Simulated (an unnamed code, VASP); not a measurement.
# Ta4O in VASP and in the unnamed code

```
Ta O
1.0
     3.25750    0.00000    0.00000
     0.00000    3.25750    0.00000
     0.00000    0.00000    7.40934
Ta O
4 1
Direct
  0.00000 0.00000 0.50000
  0.50000 0.50000 0.78316
  0.50000 0.50000 0.21684
  0.00000 0.00000 0.00000
  0.50000 0.50000 0.50000
```

Alike in both runs: task single point; functional PBEsol; k mesh 12 × 12 × 6; occupations gaussian, width 0.01 eV; no spin polarisation.

```csv
,VASP,unnamed code
version,VASP 6.6.1,unnamed code
potentials or method,"VASP PAW PBE potentials, release 64 (Ta_pv, O)","scalar-relativistic, plane waves, PAW"
plane-wave cutoff (eV),520,420
valence electrons in the cell,50,58
```

|  | VASP | unnamed code | unnamed code less VASP |
| --- | --- | --- | --- |
| gap on the k mesh at the Fermi level (eV) | none | none | - |
| pressure (GPa) | -7.9 | -8.2 | -0.28 |
| traceless stress, the component that is largest in VASP (GPa) | -0.27 | -0.40 | -0.131 |
| rms of the force components (eV/Å) | 0.016 | 0.029 | +0.0131 |

VASP's potentials were made for PBE, not for PBEsol. Atom by atom the forces differ by 0.013 eV/Å (rms over components). A gap of «none» marks a metal or a gap that the smearing closes. The functional is the same, so the differences come from potentials, cutoffs and numerics. VASP's potentials hold 50 valence electrons a cell and the unnamed code's 58, so a difference there can come from the potentials and not from the codes.

Neither program's run includes spin-orbit coupling.

How long it took:

|  | VASP | unnamed code |
| --- | --- | --- |
| wall time | not given | 16 s |
| run on | 1 core | 1 thread |
| processor | AMD EPYC 9R45 (Zen 5) | Arm Neoverse V1 |
| launch command | `mpirun -np 1 vasp_std > vasp.out` | `dft run input.yaml --threads 1 --pin off --max-ram 2560MiB --backend cpu --events-out ev --progress --plain --runs-dir out` |

Each time is that of a single run on a host shared with other jobs, which can slow it. A run may also have computed things that aren't shown. The unnamed code was a development build. These times show the scale of the cost.
